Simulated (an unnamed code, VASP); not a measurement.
One calculation of OsPd, two programs

```
Pd Os
1.0
     3.07414    0.00000    0.00000
     0.00000    3.07414    0.00000
     0.00000    0.00000    3.07414
Pd Os
1 1
Direct
  0.50000 0.50000 0.50000
  0.00000 0.00000 0.00000
```

Alike in both runs: functional r2SCAN; k mesh 18 × 18 × 18; occupations gaussian, width 0.1 eV; no spin polarisation.

The unnamed code relaxed the structure, and its values are those at the end. VASP's run is a single point on that final structure, the one shown.

|  | VASP | unnamed code |
| --- | --- | --- |
| version | VASP 6.6.1 | unnamed code |
| potentials or method | VASP PAW PBE potentials, release 64 (Pd, Os) | scalar-relativistic, plane waves, PAW |
| plane-wave cutoff (eV) | 520 | 500 |
| valence electrons in the cell | 18 | 34 |

The unnamed code gave:

```
gap on the k mesh at the Fermi level (eV) : none
pressure (GPa)                            : 0.0
```

Which values does VASP return?

gap on the k mesh at the Fermi level (eV): none; pressure (GPa): 0.7.

VASP's potentials were made for PBE, not for r2SCAN. A gap of «none» marks a metal or a gap that the smearing closes. VASP's potentials hold 18 valence electrons a cell and the unnamed code's 34, so a difference there can come from the potentials and not from the codes.

Neither program's run includes spin-orbit coupling.

Time and hardware:

- unnamed code: 54 s of wall time on 1 thread of an Intel Xeon at 2.7 GHz, started by `dft run input.yaml --threads 1 --pin off --max-ram 2560MiB --backend cpu --events-out ev --progress --plain --runs-dir out`.

Each run was timed once on a host shared with other jobs, which can slow it. The unnamed code's time covers its whole relaxation, of 4 steps. The unnamed code was a development build. These times show the scale of the cost.
